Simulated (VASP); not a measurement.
Write the native input for VASP 6.6.1 that does the following.

```yaml
Task: single point
Functional: revPBE
Potentials_or_basis: VASP PAW PBE potentials, release 64 (Co)
Cutoff: 520 eV
k_mesh: 14 × 14 × 14
Occupations: fermi-dirac, width 0.1 eV
Spin: no spin polarisation
Dipole_correction: no
Further_INCAR_settings: ALGO = Normal; EDIFF = 1e-06; NBANDS = 10
```

The structure of Co lies in POSCAR:

```
Co
1.0
    2.2998754767      0.0000000000      0.0000000000
    0.0000000000      2.2998754767      0.0000000000
    0.0000000000      0.0000000000      2.2998754767
Co
1
Direct
    0.0000000000      0.0000000000      0.0000000000
```

One way to write it, as run:

INCAR

```
SYSTEM = Co
PREC = Accurate ; ENCUT = 520
EDIFF = 1E-6 ; ISMEAR = -1
SIGMA = 0.1 ; LREAL = .False.
LASPH = .True. ; NELM = 100
ALGO = Normal ; ISIF = 2
LWAVE = .False. ; LCHARG = .False.
GGA = RE ; NBANDS = 10
```

KPOINTS

```
Automatic mesh
0
Gamma
  14 14 14
  0 0 0
```

Potentials or basis: VASP PAW PBE potentials, release 64 (Co).

Command:

```console
$ cat potpaw_PBE.64/Co/POTCAR > POTCAR
$ mpirun -np 1 vasp_std > vasp.out
```

Results of the run:

```json
{
 "Pressure": "-0.7 GPa"
}
```

Caveat: the PAW data sets were made with another functional, which shifts forces and pressure a little; the run has no spin polarisation.

Run time: 5.8 s on 1 thread of Intel(R) Xeon(R) 6975P-C (Granite Rapids), on a shared host, peak memory 0.12 GiB.
